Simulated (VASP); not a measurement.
Write the native input for VASP 6.6.1 that does the following.

* Task: single point
* Functional: LDA
* Potentials or basis: VASP PAW LDA potentials, release 64 (Ga_d, As)
* Cutoff: 500 eV
* k mesh: 6 × 6 × 6
* Occupations: gaussian, width 0.1 eV
* Spin: no spin polarisation
* Dipole correction: no
* Further INCAR settings: ALGO = Normal; EDIFF = 1e-06; NBANDS = 16

The structure of GaAs lies in POSCAR:

```
GaAs
1.0
    0.0000000000      2.8265000000      2.8265000000
    2.8265000000      0.0000000000      2.8265000000
    2.8265000000      2.8265000000      0.0000000000
Ga As
1 1
Direct
    0.0000000000      0.0000000000      0.0000000000
    0.2500000000      0.2500000000      0.2500000000
```

The input as run:

INCAR

```
PREC     = Accurate       # precision mode
ENCUT    = 500            # plane-wave cutoff, eV
EDIFF    = 1E-6           # SCF threshold, eV
ISMEAR   = 0              # smearing method
SIGMA    = 0.1            # smearing width, eV
LREAL    = F              # projectors in reciprocal space
LASPH    = T              # aspherical terms in the spheres
NELM     = 120            # most SCF steps
ALGO     = Normal         # electronic algorithm
ISIF     = 2              # what is computed and relaxed
LWAVE    = F              # write WAVECAR
LCHARG   = T              # write CHGCAR
LELF     = T              # ELF
LVHAR    = T            
NBANDS   = 16             # bands
GGA_COMPAT= F
```

KPOINTS

```
Automatic mesh
0
Gamma
  6 6 6
```

Potentials or basis: VASP PAW LDA potentials, release 64 (Ga_d, As).

Run with:

```sh
$ cat potpaw_LDA.64/Ga_d/POTCAR potpaw_LDA.64/As/POTCAR > POTCAR
$ mpirun -np 1 vasp_std > vasp.out
```

It gave:

```
Pressure               : -1.6 GPa
Band gap on the k mesh : 0.33 eV
```

Caveat: semilocal functionals underestimate gaps, and a narrow one can read as zero.

It took 9.5 s on 1 thread of Intel Xeon 8481C (shared host), peak memory 0.15 GiB.
